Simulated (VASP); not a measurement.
Here is a VASP 6.6.1 calculation.

INCAR

```
SYSTEM = Si
ALGO = Normal
EDIFF = 1E-7
EDIFFG = -0.05
ENCUT = 450
GGA = PE
GGA_COMPAT = .False.
IBRION = 2
ISIF = 2
ISMEAR = 0
LASPH = .True.
LCHARG = .False.
LREAL = .False.
LWAVE = .False.
NELM = 120
NELMIN = 4
NSW = 45
PREC = Accurate
SIGMA = 0.1
```

File KPOINTS:

```
k-points
0
Gamma
  3 4 4
  0 0 0
```

POSCAR

```
Si
1.0
    0.0000000000      5.0100000000      5.0100000000
    3.3400000000      0.0000000000      3.3400000000
    3.3400000000      3.3400000000      0.0000000000
Si
11
Direct
    0.0000000000      0.0000000000      0.5000000000
    0.0000000000      0.5000000000      0.0000000000
    0.0000000000      0.5000000000      0.5000000000
    0.3333333333      0.0000000000      0.0000000000
    0.3333333333      0.0000000000      0.5000000000
    0.3333333333      0.5000000000      0.0000000000
    0.3333333333      0.5000000000      0.5000000000
    0.6666666667      0.0000000000      0.0000000000
    0.6666666667      0.0000000000      0.5000000000
    0.6666666667      0.5000000000      0.0000000000
    0.6666666667      0.5000000000      0.5000000000
```

Potentials or basis: VASP PAW PBE potentials, release 64 (Si).

Launch:

```sh
$ cat potpaw_PBE.64/Si/POTCAR > POTCAR
$ mpirun -np 1 vasp_std > vasp.out
```

Problem. What does it give for the band gap on the k mesh?

Solution. Zero (bands 22 and 23 overlap by 0.64 eV).

Problem. What does it give for the energy gained by relaxing?

Solution. 34.9 meV/atom.

The path:
```
step  energy change (eV)  largest force (eV/Å)  pressure (GPa)
   1              0.0000                1.9690           77.62
   2             -0.3114                0.8317           77.49
   3             -0.3609                0.4881           77.03
   4             -0.3804                0.1678           76.96
   5             -0.3822                0.1038           76.96
   6             -0.3832                0.0880           76.94
   7             -0.3834                0.0594           76.94
   8             -0.3838                0.0385           76.93
```

Caveat: the k points lie up to 0.41 Å⁻¹ apart, too coarse for converged energies and pressures of a metal; the relaxation stopped at a loose force limit of 0.05 eV/Å, so its end isn't a converged minimum.

Run time: the PBE relaxation behind this (11 atoms in its input) took 4.2 min (wall time) on one MPI rank of Intel Xeon 8259CL. The host was shared, so the time is rough.
